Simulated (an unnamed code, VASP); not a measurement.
## TiInCuH4: VASP beside the unnamed code

```
Ti In Cu H
1.0
     3.18141    0.00000    0.00000
     0.00000    3.18141    0.00000
     0.00000    0.00000    8.42107
Ti In Cu H
1 1 1 4
Direct
  0.00000 0.00000 0.23274
  0.00000 0.00000 0.89713
  0.00000 0.00000 0.58618
  0.50000 0.00000 0.61799
  0.00000 0.50000 0.61799
  0.50000 0.00000 0.33188
  0.00000 0.50000 0.33188
```

Alike in both runs: functional PBE; k mesh 6 × 6 × 2; occupations gaussian, width 0.1 eV; no spin polarisation.

The unnamed code relaxed the structure, and its values are those at the end. VASP's run is a single point on that final structure, the one shown.

|  | VASP | unnamed code |
| --- | --- | --- |
| version | VASP 6.6.1 | unnamed code |
| potentials or method | VASP PAW PBE potentials, release 64 (Ti_sv, In_d, Cu, H) | scalar-relativistic, plane waves, PAW |
| plane-wave cutoff (eV) | 520 | 420 |
| valence electrons in the cell | 40 | 48 |

The unnamed code gave:

```
gap on the k mesh at the Fermi level (eV) : none
pressure (GPa)                            : -0.1
rms of the force components (eV/Å)        : 0.004
```

Problem. Estimate VASP's values.

Solution. gap on the k mesh at the Fermi level (eV): none; pressure (GPa): 0.0; rms of the force components (eV/Å): 0.008.

A gap of «none» marks a metal or a gap that the smearing closes. The functional is the same, so the differences come from potentials, cutoffs and numerics. VASP's potentials hold 40 valence electrons a cell and the unnamed code's 48, so a difference there can come from the potentials and not from the codes.

The k mesh is coarse, so the values compare programs but aren't converged.

Time and hardware:

- unnamed code: 89 s of wall time on 1 thread of an Intel Xeon Platinum 8488C (Sapphire Rapids), started by `dft run input.yaml --threads 1 --pin off --max-ram 2560MiB --backend cpu --events-out ev --progress --plain --runs-dir out`.

Each time is that of a single run on a host shared with other jobs, which can slow it. The unnamed code's time covers its whole relaxation, of 19 steps. The unnamed code was a development build. These times show the scale of the cost.
